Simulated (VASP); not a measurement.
Input of a VASP 6.6.1 run:

The input INCAR:

```
ALGO     = Normal         # electronic algorithm
EDIFF    = 1E-6           # SCF threshold, eV
ENCUT    = 520            # plane-wave cutoff, eV
GGA      = PE             # functional
GGA_COMPAT= False        
ISIF     = 2              # what is computed and relaxed
ISMEAR   = 0              # smearing method
IVDW     = 12             # dispersion correction
LASPH    = True           # aspherical terms in the spheres
LCHARG   = False          # write CHGCAR
LREAL    = Auto         
LWAVE    = False          # write WAVECAR
NBANDS   = 256            # bands
NELM     = 120            # most SCF steps
NELMDL   = -8           
PREC     = Accurate       # precision mode
SIGMA    = 0.03           # smearing width, eV
```

The input KPOINTS:

```
k-points
0
Gamma
  1 1 1
```

Contents of POSCAR:

```
Zn24H4CO25
1.0
    9.7500000000      0.0000000000      0.0000000000
    0.0000000000     10.4140000000      0.0000000000
    0.0000000000      0.0000000000     19.2527770000
Zn O C H
24 25 1 4
Direct
    0.1666669744      0.0000000000      0.1298509820
    0.0000000000      0.2500000000      0.1785819781
    0.0006910769      0.0011009218      0.2829403260
    0.1672216410      0.2687383330      0.3111261300
    0.1666669744      0.5000000000      0.1298509820
    0.0000000000      0.7500000000      0.1785819781
   -0.0000419487      0.5018563472      0.2827223314
    0.1671768205      0.7684612061      0.3106445371
    0.5000000000      0.0000000000      0.1298509820
    0.3333330256      0.2500000000      0.1785819781
    0.3347500513      0.0003041099      0.2821075110
    0.5001684103      0.2698988861      0.3109125504
    0.5000000000      0.5000000000      0.1298509820
    0.3333330256      0.7500000000      0.1785819781
    0.3330450256      0.5025551181      0.2820082007
    0.5016019487      0.7580358172      0.3193588644
    0.8333330256      0.0000000000      0.1298509820
    0.6666669744      0.2500000000      0.1785819781
    0.6659462564      0.0003679662      0.2818998007
    0.8333467692      0.2676610332      0.3111406734
    0.8333330256      0.5000000000      0.1298509820
    0.6666669744      0.7500000000      0.1785819781
    0.6675801026      0.5023737277      0.2823478919
    0.8325042051      0.7688559631      0.3118349109
    0.1666669744      0.1885000000      0.1298509820
    0.0000000000      0.4385000000      0.1785819781
    0.0005930256      0.1900433071      0.2805568256
    0.1670014359      0.4453504897      0.3262230690
    0.1666669744      0.6885000000      0.1298509820
    0.0000000000      0.9385000000      0.1785819781
   -0.0002423590      0.6907652199      0.2807850005
    0.1677926154      0.9450241022      0.3267265808
    0.5000000000      0.1885000000      0.1298509820
    0.3333330256      0.4385000000      0.1785819781
    0.3338144615      0.1900499328      0.2806111035
    0.5000382564      0.4465819090      0.3261929435
    0.5000000000      0.6885000000      0.1298509820
    0.3333330256      0.9385000000      0.1785819781
    0.3340219487      0.6912202804      0.2801678428
    0.5003597949      0.9442101978      0.3259818051
    0.8333330256      0.1885000000      0.1298509820
    0.6666669744      0.4385000000      0.1785819781
    0.6663210256      0.1900349529      0.2805267001
    0.8335563077      0.4442535049      0.3261076052
    0.8333330256      0.6885000000      0.1298509820
    0.6666669744      0.9385000000      0.1785819781
    0.6678722051      0.6906548877      0.2791283564
    0.8332465641      0.9458503937      0.3262141352
    0.5253608205      0.7811972345      0.4290799192
    0.4233812308      0.7398959094      0.4781631761
    0.5130386667      0.8731927213      0.4167030554
    0.4492337436      0.7749334550      0.5303866554
    0.4242195897      0.6347294027      0.4779969144
    0.3205258462      0.7742445746      0.4637199610
```

Potentials or basis: VASP PAW PBE potentials, release 64 (Zn, O, C, H).

The run is started by

```sh
$ cat potpaw_PBE.64/Zn/POTCAR potpaw_PBE.64/O/POTCAR potpaw_PBE.64/C/POTCAR potpaw_PBE.64/H/POTCAR > POTCAR
$ mpirun -np 1 vasp_gam > vasp.out
```

Task: What does it give for the dispersion energy per atom?

Result: -0.135 eV.

Task: Estimate the band gap on the k mesh.

Result: 0.85 eV.

Forces on the atoms (eV/Å):
```
Zn   0.000  0.989  1.196
Zn  -0.001 -0.730 -0.873
Zn   0.003  0.002 -0.039
Zn  -0.002 -0.040  0.038
Zn  -0.010  1.005  1.184
Zn  -0.029 -0.749 -0.877
Zn   0.000  0.003 -0.039
Zn  -0.001 -0.037  0.035
Zn   0.006  0.976  1.192
Zn   0.002 -0.744 -0.868
Zn  -0.001  0.004 -0.039
Zn   0.000 -0.040  0.036
Zn   0.016  1.041  1.179
Zn   0.104 -0.732 -0.798
Zn   0.004  0.001 -0.038
Zn   0.006 -0.021  0.038
Zn  -0.005  0.983  1.199
Zn   0.001 -0.727 -0.870
Zn  -0.001  0.004 -0.038
Zn   0.001 -0.041  0.038
Zn  -0.005  1.021  1.184
Zn  -0.072 -0.732 -0.826
Zn  -0.004  0.000 -0.037
Zn   0.003 -0.038  0.041
O    0.003 -0.447  0.206
O    0.011  0.188 -0.575
O    0.000 -0.031 -0.014
O    0.002  0.064  0.084
O   -0.021 -0.461  0.201
O    0.016  0.202 -0.567
O   -0.001 -0.031 -0.015
O    0.000  0.064  0.087
O   -0.004 -0.449  0.200
O   -0.008  0.176 -0.591
O   -0.002 -0.031 -0.016
O    0.000  0.062  0.084
O   -0.020 -0.479  0.153
O   -0.011  0.218 -0.613
O    0.005 -0.019 -0.019
O    0.000  0.025  0.079
O    0.006 -0.449  0.208
O    0.000  0.165 -0.596
O    0.003 -0.029 -0.016
O    0.000  0.061  0.085
O    0.053 -0.467  0.168
O    0.004  0.229 -0.640
O   -0.008 -0.020 -0.020
O   -0.001  0.065  0.083
O    0.052 -0.011 -0.050
C   -0.070 -0.052  0.081
H    0.019  0.057 -0.004
H   -0.011  0.007  0.016
H   -0.008 -0.014 -0.002
H   -0.024  0.012 -0.015
```

Caveat: the k points lie up to 0.64 Å⁻¹ apart.

Cost: the PBE+D3(BJ) single point behind this (54 atoms in its input) took 37 min (wall time) on one MPI rank of Intel Xeon Platinum 8488C (Sapphire Rapids). The host was shared with other jobs, which can slow a run.
